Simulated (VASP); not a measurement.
# WS2 in VASP: single point with PBEsol

Aim: the single point of WS2 with PBEsol.

All numbers are computed with VASP 6.6.1; they aren't measurements. Logs are shortened: lines on timing, memory, paths and dates and some standing lists are left out, and cuts for length are marked.

**1. The cell of the first run**

The cell holds a slab with vacuum, 24 atoms: a = 3.146 Å, b = 12.692 Å, c = 24.990 Å, α = 90.00°, β = 90.00°, γ = 90.00°.

**2. Single point, PBEsol**

Input file INCAR:

```
SYSTEM = WS2
PREC = Accurate
ENCUT = 520
EDIFF = 1E-7
ISMEAR = 0
SIGMA = 0.05
LREAL = Auto
LASPH = .True.
NELM = 80
ALGO = Fast
ISIF = 2
LWAVE = .False.
LCHARG = .False.
LDIPOL = .True.
IDIPOL = 3
DIPOL = 0.5 0.5 0.500
GGA = PS
NBANDS = 122
```

Input file KPOINTS:

```
regular mesh
0
Gamma
  8 2 1
  0 0 0
```

Input file POSCAR:

```
WS2
1.0
    3.1461313721      0.0000000000      0.0000000000
    0.0000000000     12.6917303819      0.0000000000
    0.0000000000      0.0000000000     24.9903088703
W S
8 16
Direct
    0.0000000000      0.2500000000      0.3001163387
    0.0000000000      0.7500000000      0.3728013064
    0.5000000000      0.2500000000      0.4091437903
    0.5000000000      0.7500000000      0.4818287581
    0.0000000000      0.2500000000      0.5181712419
    0.0000000000      0.7500000000      0.5908562097
    0.5000000000      0.2500000000      0.6271986936
    0.5000000000      0.7500000000      0.6998836613
    0.0000000000      0.8735108938      0.3001163387
    0.0000000000      0.6264891062      0.3001163387
    0.0000000000      0.3735108938      0.3728013064
    0.0000000000      0.1264891062      0.3728013064
    0.5000000000      0.8735108938      0.4091437903
    0.5000000000      0.6264891062      0.4091437903
    0.5000000000      0.3735108938      0.4818287581
    0.5000000000      0.1264891062      0.4818287581
    0.0000000000      0.8735108938      0.5181712419
    0.0000000000      0.6264891062      0.5181712419
    0.0000000000      0.3735108938      0.5908562097
    0.0000000000      0.1264891062      0.5908562097
    0.5000000000      0.8735108938      0.6271986936
    0.5000000000      0.6264891062      0.6271986936
    0.5000000000      0.3735108938      0.6998836613
    0.5000000000      0.1264891062      0.6998836613
```

Potentials or basis: VASP PAW PBE potentials, release 64 (W_sv, S).

Launch:

```bash
$ cat potpaw_PBE.64/W_sv/POTCAR potpaw_PBE.64/S/POTCAR > POTCAR
$ mpirun -np 1 vasp_std > vasp.out
```

OUTCAR:

```text
SYSTEM = WS2
   PREC = Accurate
   ENCUT = 520
   EDIFF = 1E-7
   ISMEAR = 0
   LREAL = Auto
   LASPH = .True.
   NELM = 80
   ISIF = 2
   GGA = PS

 ion  position               nearest neighbor table
   1  0.000  0.250  0.300-  11 2.40  12 2.40   3 3.15   3 3.15
   2  0.000  0.750  0.373-   9 2.40  10 2.40  13 2.40  14 2.40  13 2.40  14 2.40   4 3.15   4 3.15

   3  0.500  0.250  0.409-  11 2.40  12 2.40  11 2.40  12 2.40  15 2.40  16 2.40   1 3.15   5 3.15
                             1 3.15   5 3.15
   4  0.500  0.750  0.482-  17 2.40  18 2.40  17 2.40  18 2.40  13 2.40  14 2.40   6 3.15   6 3.15
                             2 3.15   2 3.15
   5  0.000  0.250  0.518-  15 2.40  16 2.40  15 2.40  16 2.40  19 2.40  20 2.40   3 3.15   3 3.15
                             7 3.15   7 3.15
   6  0.000  0.750  0.591-  21 2.40  22 2.40  21 2.40  22 2.40  17 2.40  18 2.40   4 3.15   8 3.15
                             4 3.15   8 3.15
   7  0.500  0.250  0.627-  23 2.40  24 2.40  19 2.40  20 2.40  19 2.40  20 2.40   5 3.15   5 3.15

   8  0.500  0.750  0.700-  21 2.40  22 2.40   6 3.15   6 3.15
   9  0.000  0.874  0.300-   2 2.40
  10  0.000  0.626  0.300-   2 2.40
  11  0.000  0.374  0.373-   1 2.40   3 2.40   3 2.40
  12  0.000  0.126  0.373-   1 2.40   3 2.40   3 2.40
  13  0.500  0.874  0.409-   2 2.40   2 2.40   4 2.40
  14  0.500  0.626  0.409-   2 2.40   2 2.40   4 2.40
  15  0.500  0.374  0.482-   5 2.40   5 2.40   3 2.40
  16  0.500  0.126  0.482-   5 2.40   5 2.40   3 2.40
  17  0.000  0.874  0.518-   4 2.40   4 2.40   6 2.40
  18  0.000  0.626  0.518-   4 2.40   4 2.40   6 2.40
  19  0.000  0.374  0.591-   7 2.40   7 2.40   5 2.40
  20  0.000  0.126  0.591-   7 2.40   7 2.40   5 2.40
  21  0.500  0.874  0.627-   8 2.40   6 2.40   6 2.40
  22  0.500  0.626  0.627-   8 2.40   6 2.40   6 2.40
  23  0.500  0.374  0.700-   7 2.40
  24  0.500  0.126  0.700-   7 2.40

  LATTYP: Found a simple orthorhombic cell.
 ALAT       =     3.1461313721
 B/A-ratio  =     4.0340751484
 C/A-ratio  =     7.9431866997

  Lattice vectors:

 A1 = (   3.1461313721,   0.0000000000,   0.0000000000)
 A2 = (   0.0000000000,  12.6917303819,   0.0000000000)
 A3 = (   0.0000000000,   0.0000000000,  24.9903088703)

Analysis of symmetry for initial positions (statically):
=====================================================================
 Subroutine PRICEL returns:
 Original cell was already a primitive cell.

 Routine SETGRP: Setting up the symmetry group for a
 simple orthorhombic supercell.

 Subroutine GETGRP returns: Found  8 space group operations
 (whereof  2 operations were pure point group operations)
 out of a pool of  8 trial point group operations.

The static configuration has the point symmetry C_1h.
 The point group associated with its full space group is D_2h.

Analysis of symmetry for dynamics (positions and initial velocities):
=====================================================================
 Subroutine PRICEL returns:
 Original cell was already a primitive cell.

 Routine SETGRP: Setting up the symmetry group for a
 simple orthorhombic supercell.

 Subroutine GETGRP returns: Found  8 space group operations
 (whereof  2 operations were pure point group operations)
 out of a pool of  8 trial point group operations.

The dynamic configuration has the point symmetry C_1h.
 The point group associated with its full space group is D_2h.

 Subroutine INISYM returns: Found  8 space group operations
 (whereof  2 operations are pure point group operations),
 and found     1 'primitive' translations

----------------------------------------------------------------------------------------

                                     Primitive cell

  volume of cell :     997.8593

  direct lattice vectors                    reciprocal lattice vectors
     3.146131372  0.000000000  0.000000000     0.317850681  0.000000000  0.000000000
     0.000000000 12.691730382  0.000000000     0.000000000  0.078791463  0.000000000
     0.000000000  0.000000000 24.990308870     0.000000000  0.000000000  0.040015512

  length of vectors
     3.146131372 12.691730382 24.990308870     0.317850681  0.078791463  0.040015512

  position of ions in fractional coordinates (direct lattice)
     0.000000000  0.250000000  0.300116339
     0.000000000  0.750000000  0.372801306
     0.500000000  0.250000000  0.409143790
[... 62 lines left out ...]
     0.000000000  0.000000000  0.040015512     0.000000000  0.000000000  1.000000000

  Length of vectors
     0.039731335  0.039395731  0.040015512

  Shift w.r.t. Gamma in fractional coordinates (k-lattice)
     0.000000000  0.000000000  0.000000000

 Subroutine IBZKPT returns following result:
 ===========================================

 Found     10 irreducible k-points:

 Following reciprocal coordinates:
            Coordinates               Weight
  0.000000  0.000000  0.000000      1.000000
  0.125000  0.000000  0.000000      2.000000
  0.250000  0.000000  0.000000      2.000000
  0.375000  0.000000  0.000000      2.000000
  0.500000  0.000000  0.000000      1.000000
  0.000000  0.500000  0.000000      1.000000
  0.125000  0.500000  0.000000      2.000000
  0.250000  0.500000  0.000000      2.000000
  0.375000  0.500000  0.000000      2.000000
  0.500000  0.500000  0.000000      1.000000
   k-points           NKPTS =     10   k-points in BZ     NKDIM =     10   number of bands    NBANDS=    122
   number of dos      NEDOS =    301   number of ions     NIONS =     24
   total plane-waves  NPLWV = 442368
   dimension x,y,z NGX =    24 NGY =   96 NGZ =  192
   dimension x,y,z NGXF=    48 NGYF=  192 NGZF=  384
   ions per type =               8  16
   NGX,Y,Z   is equivalent  to a cutoff of  12.68, 12.57, 12.77 a.u.
   NGXF,Y,Z  is equivalent  to a cutoff of  25.36, 25.15, 25.55 a.u.
 SYSTEM =  WS2
   PREC   = accura    normal or accurate (medium, high low for compatibility)
   ISTART =      0    job   : 0-new  1-cont  2-samecut
   ICHARG =      2    charge: 1-file 2-atom 10-const
   ISPIN  =      1    spin polarized calculation?
   LNONCOLLINEAR =      F non collinear calculations
   LSORBIT =      F    spin-orbit coupling
   LASPH  =      T    aspherical Exc in radial PAW
   ENCUT  =  520.0 eV  38.22 Ry    6.18 a.u.   5.85 23.60 46.47*2*pi/ulx,y,z
   NELM   =     80;   NELMIN=  2; NELMDL= -5     # of ELM steps
   EDIFF  = 0.1E-06   stopping-criterion for ELM
   LREAL  =      T    real-space projection
   EDIFFG = 0.1E-05   stopping-criterion for IOM
   NSW    =      0    number of steps for IOM
   IBRION =     -1    ionic relax: 0-MD 1-quasi-New 2-CG
   NFREE  =      0    steps in history (QN), initial steepest desc. (CG)
   ISIF   =      2    stress and relaxation
   ISYM   =      2    0-nonsym 1-usesym 2-fastsym
   POTIM  = 0.5000    time-step for ionic-motion
   TEBEG  =    0.0;   TEEND  =   0.0 temperature during run
   PSTRESS=    0.0 pullay stress
   NELECT =     208.0000    total number of electrons
   NUPDOWN=      -1.0000    fix difference up-down
   EMIN   =  10.00;   EMAX   =-10.00  energy-range for DOS
   EFERMI =   0.00;   METHOD = LEGACY
   ISMEAR =     0;   SIGMA  =   0.05  broadening in eV -4-tet -1-fermi 0-gaus
   EFERMI_NEDOS =   21; number of points for ismear=-14 and -15
   IALGO  =     68    algorithm
   IMIX   =      4    mixing-type and parameters
     AMIX     =   0.40;   BMIX     =  1.00
     AMIX_MAG =   1.60;   BMIX_MAG =  1.00
  volume/ion in A,a.u.               =      41.58       280.58
  Fermi-wavevector in a.u.,A,eV,Ry     =   0.970673  1.834306 12.819485  0.942206
  Thomas-Fermi vector in A             =   2.100827
   LORBIT       =      0    0 simple, 1 ext, 2 COOP (PROOUT), +10 PAW based schemes
   GGA     = PS    functional components
   LHFCALC =     F    Hartree Fock is set to
   AEXX    =    0.0000 exact exchange contribution
   IVDW    =     0    specifies the selected vdW correction
   LEPSILON=     F    determine dielectric tensor
   LRPA    =     F    only Hartree local field effects (RPA)
 non-spin polarized calculation
 RMM-DIIS sequential band-by-band and
 Gauss-broadening in eV      SIGMA  =   0.05
  energy-cutoff  :      520.00
  volume of cell :      997.86
 maximum number of plane-waves:     26952
 NGX is ok and might be reduce to    24

 dipolmoment           0.000000      0.000000     -0.000000 electrons x Angstroem

 number of electron     208.0000020 magnetization

 dipolmoment           0.000000      0.000000      0.000000 electrons x Angstroem

 Free energy of the ion-electron system (eV)
  ---------------------------------------------------
  ext. energy  EPLUGINS =         0.00000000
  ---------------------------------------------------
  free energy    TOTEN  =      -182.73787710 eV

  energy without entropy =     -182.68732740  energy(sigma->0) =     -182.71260225

 E-fermi :   0.2726     XC(G=0):  -5.5753

 val. band max:        0.2722857021   @ k =   0.3750   0.0000   0.0000
 cond. band min:       0.2737237788   @ k =   0.3750   0.0000   0.0000
 fundamental gap:      0.0014380767
 Fermi energy:         0.2725981272

 k-point     1 :       0.0000    0.0000    0.0000
  band No.  band energies     occupation
      1     -74.5022      2.00000
      2     -74.5022      2.00000
      3     -74.2930      2.00000
      4     -74.2930      2.00000
      5     -74.2778      2.00000
      6     -74.2778      2.00000
[... 1179 lines left out ...]
    115       2.4554      0.00000
    116       2.4556      0.00000
 [bands above 116 left out]

------------------------ aborting loop because EDIFF is reached ----------------------------------------

 vacuum level on the upper side and lower side of the slab       (xc-potential included)        -0.012        -0.012

  FORCE on cell =-STRESS in cart. coord.  units (eV):
  Direction    XX          YY          ZZ          XY          YZ          ZX
  --------------------------------------------------------------------------------------
  -------------------------------------------------------------------------------------
  Total      -20.1674577     -8.9269710    -17.4327349      0.0000000     -0.0000000      0.0000000
  in kB      -32.3811615    -14.3332736    -27.9902511      0.0000000     -0.0000000      0.0000000
  external PRESSURE =     -24.9015621 kB  Pullay stress =       0.0000000 kB

 VOLUME and BASIS-vectors are now :
 -----------------------------------------------------------------------------
  energy-cutoff  :      520.00
  volume of cell :      997.86
      direct lattice vectors                 reciprocal lattice vectors
     3.146131372  0.000000000  0.000000000     0.317850681  0.000000000  0.000000000
     0.000000000 12.691730382  0.000000000     0.000000000  0.078791463  0.000000000
     0.000000000  0.000000000 24.990308870     0.000000000  0.000000000  0.040015512

 POSITION                                       TOTAL-FORCE (eV/Angst)
 -----------------------------------------------------------------------------------
      0.00000      3.17293      7.50000        -0.000000      0.000000      3.712845
      0.00000      9.51880      9.31642        -0.000000      0.000000     -0.998260
      1.57307      3.17293     10.22463         0.000000      0.000000      0.090373
      1.57307      9.51880     12.04105        -0.000000      0.000000      0.372184
      0.00000      3.17293     12.94926        -0.000000      0.000000     -0.372184
      0.00000      9.51880     14.76568        -0.000000      0.000000     -0.090373
[... 16 lines left out ...]
      1.57307      4.74050     17.49031        -0.000000     -0.811200     -0.492900
      1.57307      1.60537     17.49031        -0.000000      0.811200     -0.492900
 -----------------------------------------------------------------------------------
    total drift:                                0.000000      0.000000      0.000000

  FREE ENERGIE OF THE ION-ELECTRON SYSTEM (eV)
  ---------------------------------------------------
  free  energy   TOTEN  =      -182.7378771049 eV

  energy  without entropy=     -182.6873274012  energy(sigma->0) =     -182.71260225

 vacuum level on the upper side and lower side of the slab         5.224         5.224
```

It took 1.6 h on 1 thread of Oxide Virtual Turin-like, shared host; peak memory 1.3 GiB.

What came out:

```
Free energy            : -182.7379 eV
Largest force          : 3.713 eV/Å
Band gap on the k mesh : zero (bands 104 and 105 overlap by 0.21 eV)
```

Forces on the atoms (eV/Å):
```
W    0.000  0.000  3.713
W    0.000  0.000 -0.998
W    0.000  0.000  0.090
W    0.000  0.000  0.372
W    0.000  0.000 -0.372
W    0.000  0.000 -0.090
W    0.000  0.000  0.998
W    0.000  0.000 -3.713
S    0.000 -0.811  0.493
S    0.000  0.811  0.493
S    0.000 -0.245 -1.805
S    0.000  0.245 -1.805
S    0.000 -0.090 -0.126
S    0.000  0.090 -0.126
S    0.000  0.126 -0.043
S    0.000 -0.126 -0.043
S    0.000  0.126  0.043
S    0.000 -0.126  0.043
S    0.000 -0.090  0.126
S    0.000  0.090  0.126
S    0.000 -0.245  1.805
S    0.000  0.245  1.805
S    0.000 -0.811 -0.493
S    0.000  0.811 -0.493
```

Caveat: the PAW data sets were made with another functional, which shifts forces and pressure a little; spin-orbit coupling is left out, which moves the levels of the heavy elements.
